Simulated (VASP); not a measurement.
Wanted: the native input for a VASP 6.6.1 run.

```
Task                    : single point
Functional              : PBE
Potentials or basis     : VASP PAW PBE potentials, release 64 (Pt, Mg, N)
Cutoff                  : 520 eV
k mesh                  : 8 × 8 × 8
Occupations             : fermi-dirac, width 0.1 eV
Spin                    : no spin polarisation
Dipole correction       : no
k mesh for the DOS      : 12 × 12 × 12
Occupations for the DOS : tetrahedron
Further INCAR settings  : ALGO = Normal; EDIFF = 1e-06; NBANDS = 18
```

Crystal: Mg3PtN.

```
Pt Mg N
1.0
     4.16359    0.00000    0.00000
     0.00000    4.16359    0.00000
     0.00000    0.00000    4.16359
Pt Mg N
1 3 1
Direct
  0.00000 0.00000 0.00000
  0.00000 0.50000 0.50000
  0.50000 0.00000 0.50000
  0.50000 0.50000 0.00000
  0.50000 0.50000 0.50000
```

One way to write it, as run:

POSCAR

```
Mg3PtN
1.0
    4.1635920000      0.0000000000      0.0000000000
    0.0000000000      4.1635920000      0.0000000000
    0.0000000000      0.0000000000      4.1635920000
Pt Mg N
1 3 1
Direct
    0.0000000000      0.0000000000      0.0000000000
    0.0000000000      0.5000000000      0.5000000000
    0.5000000000      0.0000000000      0.5000000000
    0.5000000000      0.5000000000      0.0000000000
    0.5000000000      0.5000000000      0.5000000000
```

INCAR.step1

```
SYSTEM = Mg3PtN
  PREC = Accurate
  ENCUT = 520
  EDIFF = 1E-6
  ISMEAR = -1
  SIGMA = 0.1
  LREAL = .FALSE.
  LASPH = .TRUE.
  NELM = 120
  ALGO = Normal
  ISIF = 2
  LWAVE = .FALSE.
  LCHARG = .TRUE.
  LMAXMIX = 4
  GGA = PE
  NBANDS = 18
  GGA_COMPAT = .FALSE.
  NEDOS = 2001
  LORBIT = 11
```

KPOINTS.step1

```
regular mesh
0
G
  8 8 8
  0 0 0
```

INCAR.step2

```
SYSTEM = Mg3PtN
  PREC = Accurate
  ENCUT = 520
  EDIFF = 1E-6
  ISMEAR = -5
  SIGMA = 0.1
  LREAL = .FALSE.
  LASPH = .TRUE.
  NELM = 120
  ALGO = Normal
  ISIF = 2
  LWAVE = .FALSE.
  LCHARG = .FALSE.
  LMAXMIX = 4
  GGA = PE
  LORBIT = 11
  NBANDS = 18
  NEDOS = 2001
  ICHARG = 11
  GGA_COMPAT = .FALSE.
```

KPOINTS.step2

```
regular mesh
0
G
  12 12 12
  0 0 0
```

Potentials or basis: VASP PAW PBE potentials, release 64 (Pt, Mg, N).

Command:

```bash
$ cat potpaw_PBE.64/Pt/POTCAR potpaw_PBE.64/Mg/POTCAR potpaw_PBE.64/N/POTCAR > POTCAR
$ cp INCAR.step1 INCAR
$ cp KPOINTS.step1 KPOINTS
$ mpirun -np 1 vasp_std > vasp.out
$ cp INCAR.step2 INCAR
$ cp KPOINTS.step2 KPOINTS
$ mpirun -np 1 vasp_std > vasp.out
```

Results of the run:

| Item | Value |
| --- | --- |
| Valence electrons inside the program's atomic spheres | Pt 9.29; Mg 0.40; N 3.74 |

Run time: 72 s on 1 thread of Intel Xeon 8481C, on a shared host, peak memory 0.26 GiB.
